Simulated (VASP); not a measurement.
# Zn2O (P6mm) in VASP: single point with PBE

Aim: the single point of Zn2O with PBE.

All numbers are computed with VASP 6.6.1; they aren't measurements. Logs are shortened: lines on timing, memory, paths and dates and some standing lists are left out, and cuts for length are marked.

## (1) The cell of the first run

It takes space group P6mm (No. 183, hexagonal). The conventional cell has a = 5.724 Å, b = 5.724 Å, c = 2.832 Å, α = 90.00°, β = 90.00°, γ = 120.00°. Zn (site symmetry 2mm) has 4 O at 2.16 to 2.19 Å and 6 Zn at 2.83 to 2.86 Å within 2.9 Å. Zn (site symmetry 6mm) has 14 Zn at 2.83 to 3.31 Å and 6 O at 3.31 Å within 3.7 Å. O (site symmetry 3m) has 6 Zn at 2.16 to 2.19 Å and 2 O at 2.83 Å within 2.9 Å.

The cell was generated, and may not be a known phase.

## (2) Single point, PBE

INCAR

```
SYSTEM = Zn2O
ALGO = Normal
EDIFF = 1E-6
ENCUT = 600
GGA = PE
GGA_COMPAT = .False.
ISIF = 2
ISMEAR = 0
LASPH = .True.
LCHARG = .True.
LELF = .True.
LREAL = .False.
LVHAR = .True.
LWAVE = .False.
NBANDS = 39
NELM = 120
PREC = Accurate
SIGMA = 0.2
```

KPOINTS

```
k-points
0
Gamma
  4 4 4
  0 0 0
```

POSCAR

```
Zn2O
1.0
    5.7235839103     -0.0000000034      0.0000000000
   -2.8617919522      4.9567690687      0.0000000000
    0.0000000000      0.0000000000      2.8321405650
Zn O
4 2
Direct
    0.5000000000      0.0000000000      0.3952206832
    0.0000000000      0.5000000000      0.3952206832
    0.5000000000      0.5000000000      0.3952206832
    0.0000000000      0.0000000000      0.9808210846
    0.3333333333      0.6666666667      0.8880924179
    0.6666666667      0.3333333333      0.8880924179
```

Potentials or basis: VASP PAW PBE potentials, release 64 (Zn, O).

On the command line:

```bash
> cat potpaw_PBE.64/Zn/POTCAR potpaw_PBE.64/O/POTCAR > POTCAR
> mpirun -np 1 vasp_std > vasp.out
```

OUTCAR:

```text
SYSTEM = Zn2O
   EDIFF = 1E-6
   ENCUT = 600
   GGA = PE
   ISIF = 2
   ISMEAR = 0
   LASPH = .True.
   LREAL = .False.
   NELM = 120
   PREC = Accurate

 ion  position               nearest neighbor table
   1  0.500  0.000  0.395-   5 2.16   6 2.16   5 2.19   6 2.19   3 2.86   3 2.86   2 2.86   2 2.86

   2  0.000  0.500  0.395-   5 2.16   6 2.16   5 2.19   6 2.19   1 2.86   1 2.86   3 2.86   3 2.86

   3  0.500  0.500  0.395-   5 2.16   6 2.16   5 2.19   6 2.19   1 2.86   1 2.86   2 2.86   2 2.86

   4  0.000  0.000  0.981-
   5  0.333  0.667  0.888-   1 2.16   2 2.16   3 2.16   1 2.19   2 2.19   3 2.19
   6  0.667  0.333  0.888-   1 2.16   2 2.16   3 2.16   1 2.19   2 2.19   3 2.19

  LATTYP: Found a hexagonal cell.
 ALAT       =     5.7235839103
 C/A-ratio  =     0.4948194365

  Lattice vectors:

 A1 = (   5.7235839103,  -0.0000000034,   0.0000000000)
 A2 = (  -2.8617919522,   4.9567690687,   0.0000000000)
 A3 = (   0.0000000000,   0.0000000000,   2.8321405650)

Analysis of symmetry for initial positions (statically):
=====================================================================
 Subroutine PRICEL returns:
 Original cell was already a primitive cell.

 Routine SETGRP: Setting up the symmetry group for a
 hexagonal supercell.

 Subroutine GETGRP returns: Found 12 space group operations
 (whereof 12 operations were pure point group operations)
 out of a pool of 24 trial point group operations.

The static configuration has the point symmetry C_6v.

Analysis of symmetry for dynamics (positions and initial velocities):
=====================================================================
 Subroutine PRICEL returns:
 Original cell was already a primitive cell.

 Routine SETGRP: Setting up the symmetry group for a
 hexagonal supercell.

 Subroutine GETGRP returns: Found 12 space group operations
 (whereof 12 operations were pure point group operations)
 out of a pool of 24 trial point group operations.

The dynamic configuration has the point symmetry C_6v.

 Subroutine INISYM returns: Found 12 space group operations
 (whereof 12 operations are pure point group operations),
 and found     1 'primitive' translations

----------------------------------------------------------------------------------------

                                     Primitive cell

  volume of cell :      80.3492
[... 84 lines left out ...]
   EDIFF  = 0.1E-05   stopping-criterion for ELM
   LREAL  =      F    real-space projection
   EDIFFG = 0.1E-04   stopping-criterion for IOM
   NSW    =      0    number of steps for IOM
   IBRION =     -1    ionic relax: 0-MD 1-quasi-New 2-CG
   NFREE  =      0    steps in history (QN), initial steepest desc. (CG)
   ISIF   =      2    stress and relaxation
   ISYM   =      2    0-nonsym 1-usesym 2-fastsym
   POTIM  = 0.5000    time-step for ionic-motion
   TEBEG  =    0.0;   TEEND  =   0.0 temperature during run
   PSTRESS=    0.0 pullay stress
   NELECT =      60.0000    total number of electrons
   NUPDOWN=      -1.0000    fix difference up-down
   EMIN   =  10.00;   EMAX   =-10.00  energy-range for DOS
   EFERMI =   0.00;   METHOD = LEGACY
   ISMEAR =     0;   SIGMA  =   0.20  broadening in eV -4-tet -1-fermi 0-gaus
   EFERMI_NEDOS =   21; number of points for ismear=-14 and -15
   IALGO  =     38    algorithm
   IMIX   =      4    mixing-type and parameters
     AMIX     =   0.40;   BMIX     =  1.00
     AMIX_MAG =   1.60;   BMIX_MAG =  1.00
  volume/ion in A,a.u.               =      13.39        90.37
  Fermi-wavevector in a.u.,A,eV,Ry     =   1.485245  2.806706 30.013804  2.205952
  Thomas-Fermi vector in A             =   2.598681
   LORBIT       =      0    0 simple, 1 ext, 2 COOP (PROOUT), +10 PAW based schemes
   GGA     = PE    functional components
   LHFCALC =     F    Hartree Fock is set to
   AEXX    =    0.0000 exact exchange contribution
   IVDW    =     0    specifies the selected vdW correction
   LEPSILON=     F    determine dielectric tensor
   LRPA    =     F    only Hartree local field effects (RPA)
 non-spin polarized calculation
 Gauss-broadening in eV      SIGMA  =   0.20
  energy-cutoff  :      600.00
  volume of cell :       80.35
 maximum number of plane-waves:      2699
 NGX is ok and might be reduce to    48

 number of electron      60.0000029 magnetization

 Free energy of the ion-electron system (eV)
  ---------------------------------------------------
  ext. energy  EPLUGINS =         0.00000000
  ---------------------------------------------------
  free energy    TOTEN  =       -16.87791224 eV

  energy without entropy =      -16.83746272  energy(sigma->0) =      -16.85768748

 E-fermi :   3.2161     XC(G=0): -11.1994

 val. band max:        3.1191448592   @ k =   0.2500   0.0000   0.0000
 cond. band min:       3.3018830415   @ k =   0.2500   0.2500   0.5000
 fundamental gap:      0.1827381823
 Fermi energy:         3.2160548739

 k-point     1 :       0.0000    0.0000    0.0000
  band No.  band energies     occupation
      1     -16.8205      2.00000
      2     -16.2307      2.00000
      3      -5.5909      2.00000
      4      -5.5909      2.00000
      5      -4.8430      2.00000
      6      -4.8400      2.00000
[... 493 lines left out ...]
     38      10.1274      0.00000
     39      10.2029      0.00000

------------------------ aborting loop because EDIFF is reached ----------------------------------------

  FORCE on cell =-STRESS in cart. coord.  units (eV):
  Direction    XX          YY          ZZ          XY          YZ          ZX
  --------------------------------------------------------------------------------------
  -------------------------------------------------------------------------------------
  Total        0.2161796      0.2161796      0.2576633      0.0000000     -0.0000000      0.0000000
  in kB        4.3106603      4.3106603      5.1378526      0.0000000     -0.0000000      0.0000000
  external PRESSURE =       4.5863911 kB  Pullay stress =       0.0000000 kB

 VOLUME and BASIS-vectors are now :
 -----------------------------------------------------------------------------
  energy-cutoff  :      600.00
  volume of cell :       80.35
      direct lattice vectors                 reciprocal lattice vectors
     5.723583910 -0.000000003  0.000000000     0.174715705  0.100872159  0.000000000
    -2.861791952  4.956769069  0.000000000     0.000000000  0.201744319  0.000000000
     0.000000000  0.000000000  2.832140565     0.000000000  0.000000000  0.353089819

 POSITION                                       TOTAL-FORCE (eV/Angst)
 -----------------------------------------------------------------------------------
      2.86179     -0.00000      1.11932        -0.000000      0.000000     -0.008090
     -1.43090      2.47838      1.11932         0.000000     -0.000000     -0.008090
      1.43090      2.47838      1.11932        -0.000000      0.000000     -0.008090
      0.00000      0.00000      2.77782        -0.000000     -0.000000      0.015041
      0.00000      3.30451      2.51520        -0.000000      0.000000      0.004614
      2.86179      1.65226      2.51520         0.000000     -0.000000      0.004614
 -----------------------------------------------------------------------------------
    total drift:                               -0.000000     -0.000000      0.000362

  FREE ENERGIE OF THE ION-ELECTRON SYSTEM (eV)
  ---------------------------------------------------
  free  energy   TOTEN  =       -16.8779122416 eV

  energy  without entropy=      -16.8374627240  energy(sigma->0) =      -16.85768748
```

stdout:

```text
POSCAR found type information on POSCAR ZnO
 POSCAR found :  2 types and       6 ions
 scaLAPACK will be used
 LDA part: xc-table for (Slater+PW92), standard interpolation
 POSCAR, INCAR and KPOINTS ok, starting setup
 FFT: planning ... GRIDC
 FFT: planning ... GRID_SOFT
 FFT: planning ... GRID
 WAVECAR not read
 entering main loop
```

Wall time 68 s (1 thread of Intel Xeon (Emerald Rapids), shared host); peak memory 0.22 GiB.

Results:

| Item | Value |
| --- | --- |
| Free energy | -16.8779 eV |
| Pressure | 0.5 GPa |
| Largest force | 0.015 eV/Å |
| Band gap on the k mesh | zero (bands 30 and 31 overlap by 0.95 eV) |

Forces in eV/Å, atoms in the order of the input:
```
Zn   0.000  0.000 -0.008
Zn   0.000  0.000 -0.008
Zn   0.000  0.000 -0.008
Zn   0.000  0.000  0.015
O    0.000  0.000  0.005
O    0.000  0.000  0.005
```

Levels at points of the mesh, in eV from the Fermi level:
| k point | band 27 | band 28 | band 29 | band 30 | band 31 | band 32 | band 33 | band 34 |
| --- | --- | --- | --- | --- | --- | --- | --- | --- |
| (0.00, 0.00, 0.00) | -5.54 | -3.82 | -2.20 | -0.42 | -0.42 | 0.38 | 3.28 | 3.28 |
| (0.50, 0.00, 0.00) | -3.56 | -3.21 | -2.68 | -2.03 | 0.26 | 0.32 | 3.74 | 4.65 |
| (0.00, 0.00, 0.50) | -2.78 | -2.78 | -1.20 | -0.20 | 1.80 | 1.80 | 2.07 | 2.07 |
| (0.50, 0.00, 0.50) | -3.70 | -2.75 | -1.76 | 0.16 | 0.49 | 1.99 | 2.55 | 3.87 |

Caveat: the k points lie up to 0.55 Å⁻¹ apart, too coarse for converged energies and pressures of a metal.

The gap in the log of VASP goes by the Fermi energy; the results here count the filled bands.